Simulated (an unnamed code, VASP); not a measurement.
HfSi3O2 in VASP and in the unnamed code

The input INCAR:

```
SYSTEM = HfSi3O2
  ALGO = Normal
  EDIFF = 1E-6
  EDIFFG = -0.08
  ENCUT = 600
  GGA = PE
  IBRION = 2
  ISIF = 3
  ISMEAR = 0
  LASPH = .True.
  LCHARG = .False.
  LREAL = .False.
  LWAVE = .False.
  NELM = 60
  NSW = 36
  PREC = Accurate
  SIGMA = 0.2
```

Contents of KPOINTS:

```
k-points
0
Gamma
  5 5 5
  0 0 0
```

POSCAR

```
HfSi3O2
1.0
    1.8250000000    -11.9000000000      0.0000000000
    1.8250000000     11.9000000000      0.0000000000
    0.0000000000      0.0000000000      3.6500000000
Hf Si O
2 6 4
Direct
    0.1580000000      0.8420000000      0.2500000000
    0.8420000000      0.1580000000      0.7500000000
    0.2500000000      0.7500000000      0.7500000000
    0.7500000000      0.2500000000      0.2500000000
    0.5400000000      0.4600000000      0.2500000000
    0.0400000000      0.9600000000      0.7500000000
    0.4600000000      0.5400000000      0.7500000000
    0.9600000000      0.0400000000      0.2500000000
    0.6120000000      0.3880000000      0.2500000000
    0.1120000000      0.8880000000      0.7500000000
    0.3880000000      0.6120000000      0.7500000000
    0.8880000000      0.1120000000      0.2500000000
```

Input for the unnamed code:

```yaml
crystal:
  lattice:
    - [1.825, -11.9, 0.0]
    - [1.825, 11.9, 0.0]
    - [0.0, 0.0, 3.65]
  atoms:
    - { symbol: Hf, position: [0.158, 0.842, 0.25] }
    - { symbol: Hf, position: [0.842, 0.158, 0.75] }
    - { symbol: Si, position: [0.25, 0.75, 0.75] }
    - { symbol: Si, position: [0.75, 0.25, 0.25] }
    - { symbol: Si, position: [0.54, 0.46, 0.25] }
    - { symbol: Si, position: [0.04, 0.96, 0.75] }
    - { symbol: Si, position: [0.46, 0.54, 0.75] }
    - { symbol: Si, position: [0.96, 0.04, 0.25] }
    - { symbol: O, position: [0.612, 0.388, 0.25] }
    - { symbol: O, position: [0.112, 0.888, 0.75] }
    - { symbol: O, position: [0.388, 0.612, 0.75] }
    - { symbol: O, position: [0.888, 0.112, 0.25] }
basis:
  ecutwfc: 420
kpoints:
  mp_grid: { grid: [5, 5, 5] }
hamiltonian:
  xc: pbe
scf:
  occupations: { method: gaussian, width: 0.2 }
  lower_state_search: "off"
output:
  forces: true
  stress: true
  eigenvalues: true
relax:
  adjacent_minimum: "off"
  f_tol: 0.08
  max_steps: 16
  cell: { stress_tol: 0.8 }
```

Alike in both runs: task relaxation of cell and atoms; functional PBE; k mesh 5 × 5 × 5; occupations gaussian, width 0.2 eV; no spin polarisation.

|  | VASP | unnamed code |
| --- | --- | --- |
| version | VASP 6.6.1 | unnamed code |
| potentials or method | VASP PAW PBE potentials, release 64 (Hf_pv, Si, O) | scalar-relativistic, plane waves, PAW |
| plane-wave cutoff (eV) | 600 | 420 |
| valence electrons in the cell | 68 | 100 |

|  | VASP | unnamed code | unnamed code less VASP |
| --- | --- | --- | --- |
| gap on the k mesh at the Fermi level, each at its own relaxed structure (eV) | none | none | - |
| relaxed volume (Å³/atom) | 14.36 | 14.40 | +0.038 |
| relaxed length of the cell vector where the two differ most in proportion (Å) | 3.735 | 3.741 | +0.0060 |

A gap of «none» marks a metal or a gap that the smearing closes. VASP's potentials hold 68 valence electrons a cell and the unnamed code's 100, so a difference there can come from the potentials and not from the codes.

Spin-orbit coupling is off throughout.

Run times:

- unnamed code: 149 s of wall time on 1 thread of an Intel Xeon 6975P-C (Granite Rapids), started by `dft run input.yaml --threads 1 --pin off --max-ram 2560MiB --backend cpu --events-out ev --progress --plain --runs-dir out`.

Each time is that of a single run on a host shared with other jobs, which can slow it. The unnamed code's time covers its whole relaxation, of 10 steps. The unnamed code was a development build. These times show the scale of the cost.
